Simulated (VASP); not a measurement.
# ScAl2N3 (R-3m) in VASP: relaxation of cell and atoms with PBE

Aim: the relaxation of cell and atoms of ScAl2N3 with PBE.

Everything below comes from runs of VASP 6.6.1. Logs are shortened: lines on timing, memory, paths and dates and some standing lists are left out, and cuts for length are marked.

## (1) The cell of the first run

The structure is trigonal, space group R-3m (No. 166). The conventional cell has a = 5.364 Å, b = 5.364 Å, c = 9.930 Å, α = 90.00°, β = 90.00°, γ = 120.00°. Within 3.0 Å of Sc (site symmetry -3m) lie 6 N at 2.27 Å and 2 Al at 2.64 Å. Within 2.4 Å of Al (site symmetry 3m) lie 3 N at 1.83 Å. N (site symmetry 2/m) has 2 Al at 1.83 Å and 2 Sc at 2.27 Å within 2.4 Å.

The cell was generated, and may not be a known phase.

## (2) Relaxation of cell and atoms, PBE

Contents of INCAR:

```
  PREC = Accurate
  ENCUT = 600
  EDIFF = 1E-7
  ISMEAR = 0
  SIGMA = 0.15
  LREAL = False
  LASPH = True
  NELM = 120
  ALGO = Normal
  ISIF = 3
  LWAVE = False
  LCHARG = False
  GGA = PE
  IBRION = 2
  NSW = 36
  EDIFFG = -0.08
  GGA_COMPAT = False
  NELMIN = 4
```

Contents of KPOINTS:

```
regular mesh
0
Gamma
  3 3 3
```

Contents of POSCAR:

```
ScAl2N3
1.0
    2.6818477400      1.5483655200      3.3100635200
   -2.6818477400      1.5483655200      3.3100635200
    0.0000000000     -3.0967310300      3.3100635200
Sc Al N
1 2 3
Direct
    0.0000000000      0.0000000000      0.0000000000
    0.7341684400      0.7341684400      0.7341684400
    0.2658315600      0.2658315600      0.2658315600
    0.0000000000      0.0000000000      0.5000000000
    0.5000000000      0.0000000000      0.0000000000
    0.0000000000      0.5000000000      0.0000000000
```

Potentials or basis: VASP PAW PBE potentials, release 64 (Sc_sv, Al, N).

Command:

```console
> cat potpaw_PBE.64/Sc_sv/POTCAR potpaw_PBE.64/Al/POTCAR potpaw_PBE.64/N/POTCAR > POTCAR
> mpirun -np 1 vasp_std > vasp.out
```

OUTCAR:

```text
PREC = Accurate
   ENCUT = 600
   EDIFF = 1E-7
   ISMEAR = 0
   LREAL = False
   LASPH = True
   NELM = 120
   ISIF = 3
   GGA = PE
   IBRION = 2
   NSW = 36
   EDIFFG = -0.08
   NELMIN = 4

 ion  position               nearest neighbor table
   1  0.000  0.000  0.000-   4 2.27   4 2.27   6 2.27   5 2.27   6 2.27   5 2.27   2 2.64   3 2.64
                             3 3.17   2 3.17   3 3.17   2 3.17   3 3.17   2 3.17
   2  0.734  0.734  0.734-   5 1.83   6 1.83   4 1.83   1 2.64   1 3.17   1 3.17   1 3.17
   3  0.266  0.266  0.266-   5 1.83   6 1.83   4 1.83   1 2.64   1 3.17   1 3.17   1 3.17
   4  0.000  0.000  0.500-   2 1.83   3 1.83   1 2.27   1 2.27
   5  0.500  0.000  0.000-   2 1.83   3 1.83   1 2.27   1 2.27
   6  0.000  0.500  0.000-   2 1.83   3 1.83   1 2.27   1 2.27

  LATTYP: Found a trigonal (rhomboedric) cell.
 ALAT       =     4.5327986475
 COS(alpha) =     0.2998914586

  Lattice vectors:

 A1 = (   2.6818477400,   1.5483655200,   3.3100635200)
 A2 = (  -2.6818477400,   1.5483655200,   3.3100635200)
 A3 = (   0.0000000000,  -3.0967310300,   3.3100635200)

Analysis of symmetry for initial positions (statically):
=====================================================================
 Subroutine PRICEL returns:
 Original cell was already a primitive cell.

 Routine SETGRP: Setting up the symmetry group for a
 trigonal (rhombohedral) supercell.

 Subroutine GETGRP returns: Found 12 space group operations
 (whereof 12 operations were pure point group operations)
 out of a pool of 12 trial point group operations.

The static configuration has the point symmetry D_3d.

Analysis of symmetry for dynamics (positions and initial velocities):
=====================================================================
 Subroutine PRICEL returns:
 Original cell was already a primitive cell.

 Routine SETGRP: Setting up the symmetry group for a
 trigonal (rhombohedral) supercell.

 Subroutine GETGRP returns: Found 12 space group operations
 (whereof 12 operations were pure point group operations)
 out of a pool of 12 trial point group operations.

The dynamic configuration has the point symmetry D_3d.

 Subroutine INISYM returns: Found 12 space group operations
 (whereof 12 operations are pure point group operations),
 and found     1 'primitive' translations

----------------------------------------------------------------------------------------

                                     Primitive cell

  volume of cell :      82.4698

  direct lattice vectors                    reciprocal lattice vectors
     2.681847740  1.548365520  3.310063520     0.186438623  0.107640389  0.100703002
    -2.681847740  1.548365520  3.310063520    -0.186438623  0.107640389  0.100703002
     0.000000000 -3.096731030  3.310063520     0.000000000 -0.215280778  0.100703002

  length of vectors
     4.532798649  4.532798649  4.532798647     0.237669746  0.237669746  0.237669746

  position of ions in fractional coordinates (direct lattice)
     0.000000000  0.000000000  0.000000000
     0.734168440  0.734168440  0.734168440
     0.265831560  0.265831560  0.265831560
     0.000000000  0.000000000  0.500000000
     0.500000000  1.000000000  0.000000000
     1.000000000  0.500000000  0.000000000

  ion indices of the primitive-cell ions
   primitive index   ion index
                 1           1
                 2           2
                 3           3
                 4           4
                 5           5
                 6           6

----------------------------------------------------------------------------------------

 KPOINTS: regular mesh

Automatic generation of k-mesh.
 Grid dimensions read from file:
 generate k-points for:    3    3    3

 Generating k-lattice:

  Cartesian coordinates                     Fractional coordinates (reciprocal lattice)
     0.062146208  0.035880130  0.033567667     0.333333333  0.000000000  0.000000000
    -0.062146208  0.035880130  0.033567667     0.000000000  0.333333333  0.000000000
     0.000000000 -0.071760259  0.033567667     0.000000000  0.000000000  0.333333333

  Length of vectors
     0.079223249  0.079223249  0.079223249

  Shift w.r.t. Gamma in fractional coordinates (k-lattice)
     0.000000000  0.000000000  0.000000000

 Subroutine IBZKPT returns following result:
 ===========================================

 Found      6 irreducible k-points:

 Following reciprocal coordinates:
            Coordinates               Weight
  0.000000  0.000000  0.000000      1.000000
  0.333333 -0.000000 -0.000000      6.000000
  0.333333  0.333333 -0.000000      6.000000
 -0.333333  0.333333  0.000000      6.000000
  0.333333  0.333333  0.333333      2.000000
 -0.333333  0.333333  0.333333      6.000000
   k-points           NKPTS =      6   k-points in BZ     NKDIM =      6   number of bands    NBANDS=     20
   number of dos      NEDOS =    301   number of ions     NIONS =      6
   total plane-waves  NPLWV =  46656
   dimension x,y,z NGX =    36 NGY =   36 NGZ =   36
   dimension x,y,z NGXF=    72 NGYF=   72 NGZF=   72
   ions per type =               1   2   3
   NGX,Y,Z   is equivalent  to a cutoff of  13.20, 13.20, 13.20 a.u.
   NGXF,Y,Z  is equivalent  to a cutoff of  26.41, 26.41, 26.41 a.u.
 SYSTEM =  unknown system
   PREC   = accura    normal or accurate (medium, high low for compatibility)
   ISTART =      0    job   : 0-new  1-cont  2-samecut
   ICHARG =      2    charge: 1-file 2-atom 10-const
   ISPIN  =      1    spin polarized calculation?
   LNONCOLLINEAR =      F non collinear calculations
   LSORBIT =      F    spin-orbit coupling
   LASPH  =      T    aspherical Exc in radial PAW
   ENCUT  =  600.0 eV  44.10 Ry    6.64 a.u.   9.05  9.05  9.05*2*pi/ulx,y,z
   NELM   =    120;   NELMIN=  4; NELMDL= -5     # of ELM steps
   EDIFF  = 0.1E-06   stopping-criterion for ELM
   LREAL  =      F    real-space projection
   EDIFFG = -.8E-01   stopping-criterion for IOM
   NSW    =     36    number of steps for IOM
   IBRION =      2    ionic relax: 0-MD 1-quasi-New 2-CG
   NFREE  =      1    steps in history (QN), initial steepest desc. (CG)
   ISIF   =      3    stress and relaxation
   ISYM   =      2    0-nonsym 1-usesym 2-fastsym
   POTIM  = 0.5000    time-step for ionic-motion
   TEBEG  =    0.0;   TEEND  =   0.0 temperature during run
   PSTRESS=    0.0 pullay stress
   NELECT =      32.0000    total number of electrons
   NUPDOWN=      -1.0000    fix difference up-down
   EMIN   =  10.00;   EMAX   =-10.00  energy-range for DOS
   EFERMI =   0.00;   METHOD = LEGACY
   ISMEAR =     0;   SIGMA  =   0.15  broadening in eV -4-tet -1-fermi 0-gaus
   EFERMI_NEDOS =   21; number of points for ismear=-14 and -15
   IALGO  =     38    algorithm
   IMIX   =      4    mixing-type and parameters
     AMIX     =   0.40;   BMIX     =  1.00
     AMIX_MAG =   1.60;   BMIX_MAG =  1.00
  volume/ion in A,a.u.               =      13.74        92.76
  Fermi-wavevector in a.u.,A,eV,Ry     =   1.194061  2.256448 19.398930  1.425781
  Thomas-Fermi vector in A             =   2.330060
   LORBIT       =      0    0 simple, 1 ext, 2 COOP (PROOUT), +10 PAW based schemes
   GGA     = PE    functional components
   LHFCALC =     F    Hartree Fock is set to
   AEXX    =    0.0000 exact exchange contribution
   IVDW    =     0    specifies the selected vdW correction
   LEPSILON=     F    determine dielectric tensor
   LRPA    =     F    only Hartree local field effects (RPA)
 conjugate gradient relaxation of ions
 non-spin polarized calculation
 Gauss-broadening in eV      SIGMA  =   0.15
  energy-cutoff  :      600.00
  volume of cell :       82.47
 maximum number of plane-waves:      2776
   NGX = 19   NGY = 19   NGZ = 19

--------------------------------------- Ionic step        1  -------------------------------------------

 number of electron      32.0000004 magnetization

 Free energy of the ion-electron system (eV)
  ---------------------------------------------------
  ext. energy  EPLUGINS =         0.00000000
  ---------------------------------------------------
  free energy    TOTEN  =       -40.48664112 eV

  energy without entropy =      -40.41871846  energy(sigma->0) =      -40.45267979

 E-fermi :   4.9753     XC(G=0): -10.0333

 val. band max:        4.9733997788   @ k =  -0.3333   0.3333   0.3333
 cond. band min:       4.9940326862   @ k =   0.3333   0.3333  -0.0000
 fundamental gap:      0.0206329074
 Fermi energy:         4.9753051536

 k-point     1 :       0.0000    0.0000    0.0000
  band No.  band energies     occupation
      1     -44.0313      2.00000
      2     -22.7339      2.00000
      3     -22.7339      2.00000
      4     -22.6814      2.00000
      5     -10.6012      2.00000
      6      -8.3952      2.00000
[... 12 lines left out ...]
     19       5.8496      0.00000
     20       7.7325      0.00000
[... 375 lines left out ...]
 POSITION                                       TOTAL-FORCE (eV/Angst)
 -----------------------------------------------------------------------------------
     -0.00000      0.00000      0.00000        -0.000000     -0.000000     -0.000000
     -0.00000      0.00000      7.04615        -0.000000      0.000000      0.123204
     -0.00000      0.00000      2.48253         0.000000     -0.000000     -0.123204
     -0.00000     -1.61827      1.58811         0.000000      0.000000     -0.000000
      1.40146      0.80914      1.58811        -0.000000      0.000000     -0.000000
     -1.40146      0.80914      1.58811         0.000000      0.000000     -0.000000
 -----------------------------------------------------------------------------------
    total drift:                               -0.000000      0.000000     -0.000000

  FREE ENERGIE OF THE ION-ELECTRON SYSTEM (eV)
  ---------------------------------------------------
  free  energy   TOTEN  =       -41.0533241617 eV

  energy  without entropy=      -41.0230569248  energy(sigma->0) =      -41.03819054

--------------------------------------- Ionic step        8  -------------------------------------------

 number of electron      31.9999994 magnetization

 Free energy of the ion-electron system (eV)
  ---------------------------------------------------
  ext. energy  EPLUGINS =         0.00000000
  ---------------------------------------------------
  free energy    TOTEN  =       -41.05550633 eV

  energy without entropy =      -41.02544333  energy(sigma->0) =      -41.04047483

 E-fermi :   4.2309     XC(G=0):  -9.7322

 val. band max:        4.0889063013   @ k =   0.3333  -0.0000  -0.0000
 cond. band min:       4.2421352612   @ k =  -0.3333   0.3333   0.3333
 fundamental gap:      0.1532289600
 Fermi energy:         4.2309411958

 k-point     1 :       0.0000    0.0000    0.0000
  band No.  band energies     occupation
      1     -44.6378      2.00000
      2     -23.4259      2.00000
      3     -23.2722      2.00000
      4     -23.2722      2.00000
      5     -10.8223      2.00000
      6      -8.9585      2.00000
[... 12 lines left out ...]
     19       5.9042      0.00000
     20       6.4171      0.00000
[... 135 lines left out ...]
 POSITION                                       TOTAL-FORCE (eV/Angst)
 -----------------------------------------------------------------------------------
     -0.00000      0.00000      0.00000         0.000000     -0.000000      0.000000
     -0.00000      0.00000      7.09391         0.000000     -0.000000     -0.026226
     -0.00000      0.00000      2.47562        -0.000000      0.000000      0.026226
     -0.00000     -1.62076      1.59492         0.000000     -0.000000      0.000000
      1.40362      0.81038      1.59492        -0.000000     -0.000000      0.000000
     -1.40362      0.81038      1.59492        -0.000000     -0.000000      0.000000
 -----------------------------------------------------------------------------------
    total drift:                                0.000000      0.000000     -0.000000

  FREE ENERGIE OF THE ION-ELECTRON SYSTEM (eV)
  ---------------------------------------------------
  free  energy   TOTEN  =       -41.0555063344 eV

  energy  without entropy=      -41.0254433345  energy(sigma->0) =      -41.04047483

 reached required accuracy - stopping structural energy minimisation
```

It took 80 s on 1 thread of Intel Xeon 8481C, shared host; peak memory 0.21 GiB.

What came out:

```
Free energy                           : -41.0555 eV
Relaxed volume                        : 14.51 Å³/atom
Relaxed cell                          : a = 4.548 Å, b = 4.548 Å, c = 4.548 Å, α = 76.23°, β = 76.23°, γ = 76.23°
Space group after relaxing (to 0.1 Å) : R-3m (No. 166)
Energy gained by relaxing             : 94.8 meV/atom
Ionic steps                           : 8
Pressure after relaxing               : -0.1 GPa
Largest force after relaxing          : 0.026 eV/Å
Band gap on the k mesh                : zero (bands 16 and 17 overlap by 0.71 eV)
```

Forces in eV/Å, atoms in the order of the input:
```
Sc   0.000  0.000  0.000
Al   0.000  0.000 -0.026
Al   0.000  0.000  0.026
N    0.000  0.000  0.000
N    0.000  0.000  0.000
N    0.000  0.000  0.000
```

Step by step:
```tsv
step	energy change (eV)	largest force (eV/Å)	pressure (GPa)	volume (Å³)
1	0.0000	1.1277	3.69	82.47
2	-0.5118	0.4556	0.94	85.94
3	-0.5598	0.0044	1.21	85.29
4	-0.5601	0.0357	1.24	85.23
5	-0.5629	0.2800	-0.74	86.54
6	-0.5637	0.2004	-0.10	86.11
7	-0.5667	0.1232	-0.09	86.44
8	-0.5689	0.0262	-0.05	87.08
```

Final structure:
```cif
data_structure
_symmetry_space_group_name_H-M 'P 1'
_symmetry_Int_Tables_number 1
_cell_length_a 4.5478
_cell_length_b 4.5478
_cell_length_c 4.5478
_cell_angle_alpha 76.234
_cell_angle_beta 76.234
_cell_angle_gamma 76.234
_cell_volume 87.08
loop_
_atom_site_label
_atom_site_type_symbol
_atom_site_fract_x
_atom_site_fract_y
_atom_site_fract_z
_atom_site_occupancy
Sc1 Sc 0.00000 0.00000 0.00000 1
Al1 Al 0.74130 0.74130 0.74130 1
Al2 Al 0.25870 0.25870 0.25870 1
N1 N 0.00000 0.00000 0.50000 1
N2 N 0.50000 0.00000 0.00000 1
N3 N 0.00000 0.50000 0.00000 1
```

Caveat: the k points lie up to 0.48 Å⁻¹ apart in the final cell, too coarse for converged energies and pressures of a metal.

The gap in the log of VASP goes by the Fermi energy; the results here count the filled bands.